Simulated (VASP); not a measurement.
A run of VASP 6.6.1:

The input INCAR:

```
SYSTEM = Cd
ALGO = Normal
EDIFF = 1E-6
ENCUT = 500
GGA = PE
GGA_COMPAT = .False.
ISIF = 2
ISMEAR = 0
LASPH = .True.
LCHARG = .False.
LREAL = .False.
LWAVE = .False.
NBANDS = 12
NELM = 120
PREC = Accurate
SIGMA = 0.1
```

The input KPOINTS:

```
k-points
0
Gamma
  6 6 6
  0 0 0
```

POSCAR

```
Cd
1.0
    0.0000000000      2.6212313173      2.6212313173
    2.6212313173      0.0000000000      2.6212313173
    2.6212313173      2.6212313173      0.0000000000
Cd
1
Direct
    0.0000000000      0.0000000000      0.0000000000
```

Potentials or basis: VASP PAW PBE potentials, release 64 (Cd).

Command:

```sh
$ cat potpaw_PBE.64/Cd/POTCAR > POTCAR
$ mpirun -np 1 vasp_std > vasp.out
```

Hardware: 1 thread of Intel Xeon 8259CL, with other jobs on the host.

Task: Estimate the wall time of this run.

Result: Wall time 12 s on 1 thread of Intel Xeon 8259CL, on a shared host, peak memory 0.15 GiB. Counts: scf iterations 10, k points 16.
